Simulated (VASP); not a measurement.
# BaTiO3 (Pm-3m) in VASP: settings compared, part 2 of 2

VASP 6.6.1. The steps go on from the part before.

### 3 Single point, PBE (13.38 Å³/atom)

This run uses another cell than the first one, of 13.38 Å³/atom.

Input file INCAR:

```
SYSTEM = BaTiO3
PREC     = Accurate       ! precision mode
ENCUT    = 600            ! plane-wave cutoff, eV
EDIFF    = 1E-6           ! SCF threshold, eV
ISMEAR   = 0              ! smearing method
SIGMA    = 0.01           ! smearing width, eV
LREAL    = .False.        ! projectors in reciprocal space
LASPH    = .True.         ! aspherical terms in the spheres
NELM     = 120            ! most SCF steps
ALGO     = Normal         ! electronic algorithm
ISIF     = 2              ! what is computed and relaxed
LWAVE    = .False.        ! write WAVECAR
LCHARG   = .False.        ! write CHGCAR
GGA      = PE             ! functional
NBANDS   = 28             ! bands
GGA_COMPAT= .False.
```

Input file KPOINTS:

```
Automatic mesh
0
Gamma
  6 6 6
  0 0 0
```

Input file POSCAR:

```
BaTiO3
1.0
    4.0591091223      0.0000000000      0.0000000000
    0.0000000000      4.0591091223      0.0000000000
    0.0000000000      0.0000000000      4.0591091223
Ba Ti O
1 1 3
Direct
    0.0000000000      0.0000000000      0.0000000000
    0.5000000000      0.5000000000      0.5000000000
    0.5000000000      0.5000000000      0.0000000000
    0.5000000000      0.0000000000      0.5000000000
    0.0000000000      0.5000000000      0.5000000000
```

Potentials or basis: VASP PAW PBE potentials, release 64 (Ba_sv, Ti_sv, O).

Run with:

```console
cat potpaw_PBE.64/Ba_sv/POTCAR potpaw_PBE.64/Ti_sv/POTCAR potpaw_PBE.64/O/POTCAR > POTCAR
mpirun -np 1 vasp_std > vasp.out
```

OUTCAR:

```text
SYSTEM = BaTiO3
   PREC = Accurate
   ENCUT = 600
   EDIFF = 1E-6
   ISMEAR = 0
   LREAL = .False.
   LASPH = .True.
   NELM = 120
   ISIF = 2
   GGA = PE

 ion  position               nearest neighbor table
   1  0.000  0.000  0.000-   3 2.87   4 2.87   5 2.87   4 2.87   5 2.87   3 2.87   5 2.87   5 2.87
                             3 2.87   4 2.87   4 2.87   3 2.87   2 3.52   2 3.52   2 3.52   2 3.52
   2  0.500  0.500  0.500-   3 2.03   4 2.03   5 2.03   3 2.03   4 2.03   5 2.03   1 3.52   1 3.52
                             1 3.52   1 3.52   1 3.52   1 3.52   1 3.52   1 3.52
   3  0.500  0.500  0.000-   2 2.03   2 2.03   1 2.87   1 2.87   1 2.87   1 2.87
   4  0.500  0.000  0.500-   2 2.03   2 2.03   1 2.87   1 2.87   1 2.87   1 2.87
   5  0.000  0.500  0.500-   2 2.03   2 2.03   1 2.87   1 2.87   1 2.87   1 2.87

  LATTYP: Found a simple cubic cell.
 ALAT       =     4.0591091223

  Lattice vectors:

 A1 = (   4.0591091223,   0.0000000000,   0.0000000000)
 A2 = (   0.0000000000,   4.0591091223,   0.0000000000)
 A3 = (   0.0000000000,   0.0000000000,   4.0591091223)

Analysis of symmetry for initial positions (statically):
=====================================================================
 Subroutine PRICEL returns:
 Original cell was already a primitive cell.

 Routine SETGRP: Setting up the symmetry group for a
 simple cubic supercell.

 Subroutine GETGRP returns: Found 48 space group operations
 (whereof 48 operations were pure point group operations)
 out of a pool of 48 trial point group operations.

The static configuration has the point symmetry O_h .

Analysis of symmetry for dynamics (positions and initial velocities):
=====================================================================
 Subroutine PRICEL returns:
 Original cell was already a primitive cell.

 Routine SETGRP: Setting up the symmetry group for a
 simple cubic supercell.

 Subroutine GETGRP returns: Found 48 space group operations
 (whereof 48 operations were pure point group operations)
 out of a pool of 48 trial point group operations.

The dynamic configuration has the point symmetry O_h .

 Subroutine INISYM returns: Found 48 space group operations
 (whereof 48 operations are pure point group operations),
 and found     1 'primitive' translations

----------------------------------------------------------------------------------------

                                     Primitive cell

  volume of cell :      66.8794

  direct lattice vectors                    reciprocal lattice vectors
     4.059109122  0.000000000  0.000000000     0.246359477  0.000000000  0.000000000
     0.000000000  4.059109122  0.000000000     0.000000000  0.246359477  0.000000000
     0.000000000  0.000000000  4.059109122     0.000000000  0.000000000  0.246359477

  length of vectors
     4.059109122  4.059109122  4.059109122     0.246359477  0.246359477  0.246359477

  position of ions in fractional coordinates (direct lattice)
     0.000000000  0.000000000  0.000000000
     0.500000000  0.500000000  0.500000000
     0.500000000  0.500000000  0.000000000
     0.500000000  0.000000000  0.500000000
     0.000000000  0.500000000  0.500000000

  ion indices of the primitive-cell ions
   primitive index   ion index
                 1           1
                 2           2
                 3           3
[... 29 lines left out ...]
 Following reciprocal coordinates:
            Coordinates               Weight
  0.000000  0.000000  0.000000      1.000000
  0.166667  0.000000  0.000000      6.000000
  0.333333  0.000000  0.000000      6.000000
  0.500000  0.000000  0.000000      3.000000
  0.166667  0.166667  0.000000     12.000000
  0.333333  0.166667  0.000000     24.000000
[... 12 lines left out ...]
  0.500000  0.500000  0.333333      6.000000
  0.500000  0.500000  0.500000      1.000000
   k-points           NKPTS =     20   k-points in BZ     NKDIM =     20   number of bands    NBANDS=     28
   number of dos      NEDOS =    301   number of ions     NIONS =      5
   total plane-waves  NPLWV =  32768
   dimension x,y,z NGX =    32 NGY =   32 NGZ =   32
   dimension x,y,z NGXF=    64 NGYF=   64 NGZF=   64
   ions per type =               1   1   3
   NGX,Y,Z   is equivalent  to a cutoff of  13.11, 13.11, 13.11 a.u.
   NGXF,Y,Z  is equivalent  to a cutoff of  26.21, 26.21, 26.21 a.u.
 SYSTEM =  BaTiO3
   PREC   = accura    normal or accurate (medium, high low for compatibility)
   ISTART =      0    job   : 0-new  1-cont  2-samecut
   ICHARG =      2    charge: 1-file 2-atom 10-const
   ISPIN  =      1    spin polarized calculation?
   LNONCOLLINEAR =      F non collinear calculations
   LSORBIT =      F    spin-orbit coupling
   LASPH  =      T    aspherical Exc in radial PAW
   ENCUT  =  600.0 eV  44.10 Ry    6.64 a.u.   8.11  8.11  8.11*2*pi/ulx,y,z
   NELM   =    120;   NELMIN=  2; NELMDL= -5     # of ELM steps
   EDIFF  = 0.1E-05   stopping-criterion for ELM
   LREAL  =      F    real-space projection
   EDIFFG = 0.1E-04   stopping-criterion for IOM
   NSW    =      0    number of steps for IOM
   IBRION =     -1    ionic relax: 0-MD 1-quasi-New 2-CG
   NFREE  =      0    steps in history (QN), initial steepest desc. (CG)
   ISIF   =      2    stress and relaxation
   ISYM   =      2    0-nonsym 1-usesym 2-fastsym
   POTIM  = 0.5000    time-step for ionic-motion
   TEBEG  =    0.0;   TEEND  =   0.0 temperature during run
   PSTRESS=    0.0 pullay stress
   NELECT =      40.0000    total number of electrons
   NUPDOWN=      -1.0000    fix difference up-down
   EMIN   =  10.00;   EMAX   =-10.00  energy-range for DOS
   EFERMI =   0.00;   METHOD = LEGACY
   ISMEAR =     0;   SIGMA  =   0.01  broadening in eV -4-tet -1-fermi 0-gaus
   EFERMI_NEDOS =   21; number of points for ismear=-14 and -15
   IALGO  =     38    algorithm
   IMIX   =      4    mixing-type and parameters
     AMIX     =   0.40;   BMIX     =  1.00
     AMIX_MAG =   1.60;   BMIX_MAG =  1.00
  volume/ion in A,a.u.               =      13.38        90.26
  Fermi-wavevector in a.u.,A,eV,Ry     =   1.379317  2.606531 25.885295  1.902515
  Thomas-Fermi vector in A             =   2.504298
   LORBIT       =      0    0 simple, 1 ext, 2 COOP (PROOUT), +10 PAW based schemes
   GGA     = PE    functional components
   LHFCALC =     F    Hartree Fock is set to
   AEXX    =    0.0000 exact exchange contribution
   IVDW    =     0    specifies the selected vdW correction
   LEPSILON=     F    determine dielectric tensor
   LRPA    =     F    only Hartree local field effects (RPA)
 non-spin polarized calculation
 Gauss-broadening in eV      SIGMA  =   0.01
  energy-cutoff  :      600.00
  volume of cell :       66.88
 maximum number of plane-waves:      2272
   NGX = 17   NGY = 17   NGZ = 17

 number of electron      40.0000024 magnetization

 Free energy of the ion-electron system (eV)
  ---------------------------------------------------
  ext. energy  EPLUGINS =         0.00000000
  ---------------------------------------------------
  free energy    TOTEN  =       -39.98124727 eV

  energy without entropy =      -39.98124727  energy(sigma->0) =      -39.98124727

 E-fermi :   3.6110     XC(G=0): -11.0391

 val. band max:        3.5131204552   @ k =   0.5000   0.5000   0.5000
 cond. band min:       5.1726710168   @ k =   0.0000   0.0000   0.0000
 fundamental gap:      1.6595505616
 Fermi energy:         3.6109831107

 k-point     1 :       0.0000    0.0000    0.0000
  band No.  band energies     occupation
      1     -53.3005      2.00000
      2     -29.4903      2.00000
      3     -29.4903      2.00000
      4     -29.4903      2.00000
      5     -21.4029      2.00000
      6     -13.2802      2.00000
[... 609 lines left out ...]
     27      10.7355      0.00000
     28      10.7355      0.00000

------------------------ aborting loop because EDIFF is reached ----------------------------------------

  FORCE on cell =-STRESS in cart. coord.  units (eV):
  Direction    XX          YY          ZZ          XY          YZ          ZX
  --------------------------------------------------------------------------------------
  -------------------------------------------------------------------------------------
  Total       -1.3064228     -1.3064228     -1.3064228     -0.0000000      0.0000000      0.0000000
  in kB      -31.2969606    -31.2969606    -31.2969606     -0.0000000      0.0000000      0.0000000
  external PRESSURE =     -31.2969606 kB  Pullay stress =       0.0000000 kB

 VOLUME and BASIS-vectors are now :
 -----------------------------------------------------------------------------
  energy-cutoff  :      600.00
  volume of cell :       66.88
      direct lattice vectors                 reciprocal lattice vectors
     4.059109122  0.000000000  0.000000000     0.246359477  0.000000000  0.000000000
     0.000000000  4.059109122  0.000000000     0.000000000  0.246359477  0.000000000
     0.000000000  0.000000000  4.059109122     0.000000000  0.000000000  0.246359477

 POSITION                                       TOTAL-FORCE (eV/Angst)
 -----------------------------------------------------------------------------------
      0.00000      0.00000      0.00000         0.000000      0.000000      0.000000
      2.02955      2.02955      2.02955         0.000000      0.000000      0.000000
      2.02955      2.02955      0.00000         0.000000      0.000000      0.000000
      2.02955      0.00000      2.02955         0.000000      0.000000      0.000000
      0.00000      2.02955      2.02955         0.000000      0.000000      0.000000
 -----------------------------------------------------------------------------------
    total drift:                                0.000000     -0.000000     -0.000000

  FREE ENERGIE OF THE ION-ELECTRON SYSTEM (eV)
  ---------------------------------------------------
  free  energy   TOTEN  =       -39.9812472701 eV

  energy  without entropy=      -39.9812472701  energy(sigma->0) =      -39.98124727
```

It took 22 s on 1 thread of Intel Xeon 8481C, shared host; peak memory 0.21 GiB.

What came out:

- Free energy: -39.9812 eV
- Pressure: -3.1 GPa
- Band gap on the k mesh: 1.66 eV (least direct gap 1.84 eV)

Levels at points of the mesh, in eV from the valence-band top:
| k point | band 16 | band 17 | band 18 | band 19 | band 20 | band 21 | band 22 | band 23 | band 24 | band 25 |
| --- | --- | --- | --- | --- | --- | --- | --- | --- | --- | --- |
| (0.00, 0.00, 0.00) | -1.03 | -1.03 | -0.18 | -0.18 | -0.18 | 1.66 | 1.66 | 1.66 | 3.62 | 3.62 |
| (0.50, 0.00, 0.00) | -1.80 | -1.78 | -1.78 | -0.71 | -0.71 | 1.80 | 3.28 | 3.28 | 3.62 | 5.53 |
| (0.50, 0.50, 0.00) | -2.55 | -1.73 | -0.89 | -0.89 | -0.08 | 3.28 | 3.28 | 3.68 | 4.42 | 7.22 |
| (0.50, 0.50, 0.50) | -2.41 | -2.41 | 0.00 | 0.00 | 0.00 | 3.90 | 3.90 | 3.90 | 6.54 | 6.54 |

Caveat: the cell stands under tension; spin-orbit coupling is left out, which moves the levels of the heavy elements.

### 4 Single point, PBE (12.21 Å³/atom)

This run uses another cell than the first one, of 12.21 Å³/atom.

Input file INCAR:

```
SYSTEM = BaTiO3
PREC = Accurate ; ENCUT = 600
EDIFF = 1E-6 ; ISMEAR = 0
SIGMA = 0.01 ; LREAL = .FALSE.
LASPH = .TRUE. ; NELM = 120
ALGO = Normal ; ISIF = 2
LWAVE = .FALSE. ; LCHARG = .FALSE.
GGA = PE ; NBANDS = 28
GGA_COMPAT = .FALSE.
```

Input file KPOINTS:

```
Automatic mesh
0
G
  6 6 6
  0 0 0
```

POSCAR: that of step 3 with these lines changed.

```diff
@@ -2,5 +2,5 @@
 1.0
-    4.0591091223      0.0000000000      0.0000000000
-    0.0000000000      4.0591091223      0.0000000000
-    0.0000000000      0.0000000000      4.0591091223
+    3.9372615866      0.0000000000      0.0000000000
+    0.0000000000      3.9372615866      0.0000000000
+    0.0000000000      0.0000000000      3.9372615866
 Ba Ti O
```

Potentials or basis: VASP PAW PBE potentials, release 64 (Ba_sv, Ti_sv, O).

Run with:

```console
cat potpaw_PBE.64/Ba_sv/POTCAR potpaw_PBE.64/Ti_sv/POTCAR potpaw_PBE.64/O/POTCAR > POTCAR
mpirun -np 1 vasp_std > vasp.out
```

OUTCAR:

```text
SYSTEM = BaTiO3
   PREC = Accurate
   ENCUT = 600
   EDIFF = 1E-6
   ISMEAR = 0
   LREAL = .FALSE.
   LASPH = .TRUE.
   NELM = 120
   ISIF = 2
   GGA = PE

 ion  position               nearest neighbor table
   1  0.000  0.000  0.000-   3 2.78   4 2.78   5 2.78   4 2.78   5 2.78   3 2.78   5 2.78   5 2.78
                             3 2.78   4 2.78   4 2.78   3 2.78   2 3.41   2 3.41   2 3.41   2 3.41
   2  0.500  0.500  0.500-   3 1.97   4 1.97   5 1.97   3 1.97   4 1.97   5 1.97   1 3.41   1 3.41
                             1 3.41   1 3.41   1 3.41   1 3.41   1 3.41   1 3.41
[... 821 lines left out ...]
  -------------------------------------------------------------------------------------
  Total        5.1569882      5.1569882      5.1569882      0.0000000      0.0000000     -0.0000000
  in kB      135.3704624    135.3704624    135.3704624      0.0000000      0.0000000     -0.0000000
  external PRESSURE =     135.3704624 kB  Pullay stress =       0.0000000 kB

 VOLUME and BASIS-vectors are now :
 -----------------------------------------------------------------------------
  energy-cutoff  :      600.00
  volume of cell :       61.04
      direct lattice vectors                 reciprocal lattice vectors
     3.937261587  0.000000000  0.000000000     0.253983633  0.000000000  0.000000000
     0.000000000  3.937261587  0.000000000     0.000000000  0.253983633  0.000000000
     0.000000000  0.000000000  3.937261587     0.000000000  0.000000000  0.253983633

 POSITION                                       TOTAL-FORCE (eV/Angst)
 -----------------------------------------------------------------------------------
      0.00000      0.00000      0.00000         0.000000      0.000000      0.000000
      1.96863      1.96863      1.96863         0.000000      0.000000      0.000000
      1.96863      1.96863      0.00000         0.000000      0.000000      0.000000
      1.96863      0.00000      1.96863         0.000000      0.000000      0.000000
      0.00000      1.96863      1.96863         0.000000      0.000000      0.000000
 -----------------------------------------------------------------------------------
    total drift:                                0.000000     -0.000000     -0.000000

  FREE ENERGIE OF THE ION-ELECTRON SYSTEM (eV)
  ---------------------------------------------------
  free  energy   TOTEN  =       -39.8042988135 eV

  energy  without entropy=      -39.8042988135  energy(sigma->0) =      -39.80429881
```

stdout:

```text
POSCAR found type information on POSCAR BaTiO
 POSCAR found :  3 types and       5 ions
 scaLAPACK will be used
 LDA part: xc-table for (Slater+PW92), standard interpolation
 POSCAR, INCAR and KPOINTS ok, starting setup
 FFT: planning ... GRIDC
 FFT: planning ... GRID_SOFT
 FFT: planning ... GRID
 WAVECAR not read
 entering main loop
```

Run time: 46 s. Hardware: 1 thread of Intel Xeon (Emerald Rapids), shared host; peak memory 0.2 GiB.

Results:

```yaml
Free_energy: -39.8043 eV
Pressure: 13.5 GPa
Band_gap_on_the_k_mesh: 1.84 eV (least direct gap 1.94 eV)
```

Caveat: the cell stands under pressure; spin-orbit coupling is left out, which moves the levels of the heavy elements. A k mesh can miss the band edges.

### 5 Single point, r2SCAN (13.13 Å³/atom)

This run uses another cell than the first one, of 13.13 Å³/atom.

POSCAR: that of step 4 with these lines changed.

```diff
@@ -2,5 +2,5 @@
 1.0
-    3.9372615866      0.0000000000      0.0000000000
-    0.0000000000      3.9372615866      0.0000000000
-    0.0000000000      0.0000000000      3.9372615866
+    4.0336446067      0.0000000000      0.0000000000
+    0.0000000000      4.0336446067      0.0000000000
+    0.0000000000      0.0000000000      4.0336446067
 Ba Ti O
```

Input file INCAR.step1:

```
PREC     = Accurate       # precision mode
ENCUT    = 660            # plane-wave cutoff, eV
ISMEAR   = 0              # smearing method
SIGMA    = 0.01           # smearing width, eV
LREAL    = F              # projectors in reciprocal space
LASPH    = T              # aspherical terms in the spheres
NELM     = 120            # most SCF steps
NBANDS   = 28             # bands
GGA      = PE             # functional
ALGO     = Normal         # electronic algorithm
EDIFF    = 1E-5           # SCF threshold, eV
LWAVE    = T              # write WAVECAR
LCHARG   = F              # write CHGCAR
GGA_COMPAT= F
```

Input file INCAR.step2:

```
PREC     = Accurate       # precision mode
ENCUT    = 660            # plane-wave cutoff, eV
EDIFF    = 1E-6           # SCF threshold, eV
ISMEAR   = 0              # smearing method
SIGMA    = 0.01           # smearing width, eV
LREAL    = F              # projectors in reciprocal space
LASPH    = T              # aspherical terms in the spheres
NELM     = 120            # most SCF steps
ALGO     = Normal         # electronic algorithm
ISIF     = 2              # what is computed and relaxed
LWAVE    = F              # write WAVECAR
LCHARG   = F              # write CHGCAR
METAGGA  = R2SCAN         # meta-GGA
LMIXTAU  = T            
NBANDS   = 28             # bands
ISTART   = 1            
GGA_COMPAT= F
```

Input file KPOINTS:

```
Automatic mesh
0
Gamma
  6 6 6
```

Run with:

```console
cat potpaw_PBE.64/Ba_sv/POTCAR potpaw_PBE.64/Ti_sv/POTCAR potpaw_PBE.64/O/POTCAR > POTCAR
cp INCAR.step1 INCAR
mpirun -np 1 vasp_std > vasp.out
cp INCAR.step2 INCAR
mpirun -np 1 vasp_std > vasp.out
```

It took 2.9 min on 1 thread of Intel Xeon 8481C, shared host; peak memory 0.25 GiB.

Results (log left out):

| Property | Result |
| --- | --- |
| Free energy | -74.2387 eV |
| Pressure | -3.3 GPa |
| Band gap on the k mesh | 2.08 eV (least direct gap 2.26 eV) |

Levels at points of the mesh, in eV from the valence-band top:
```tsv
k point	band 18	band 19	band 20	band 21	band 22	band 23
(0.00, 0.00, 0.00)	-0.18	-0.18	-0.18	2.08	2.08	2.08
(0.50, 0.00, 0.00)	-1.80	-0.75	-0.75	2.22	3.72	3.72
(0.50, 0.50, 0.00)	-0.90	-0.90	-0.09	3.73	3.73	4.16
(0.50, 0.50, 0.50)	0.00	0.00	0.00	4.39	4.39	4.39
```

Caveat: the cell stands under tension; the PAW data sets were made with another functional, which shifts forces and pressure a little; spin-orbit coupling is left out, which moves the levels of the heavy elements.

### 6 Overview

```csv
level,cell,cutoff (eV),gap on the mesh (eV),pressure (GPa)
PBE,"a = 3.979 Å, 5 atoms",600,1.78,7.0
PBE,"a = 4.059 Å, 5 atoms",600,1.66,-3.1
PBE,"a = 3.937 Å, 5 atoms",600,1.84,13.5
r2SCAN,"a = 4.034 Å, 5 atoms",660,2.08,-3.3
```

Alike in all rows: task single point; potentials or basis VASP PAW PBE potentials, release 64 (Ba_sv, Ti_sv, O); no spin polarisation; k mesh 6 × 6 × 6; smearing gaussian 0.01 eV.

Caveats: spin-orbit coupling is left out, which moves the levels of the heavy elements; the cell stands under pressure (at least some runs); the cell stands under tension (at least some runs); the PAW data sets were made with another functional, which shifts forces and pressure a little (at least some runs).

Absolute energies hang on the potentials; compare differences alone.
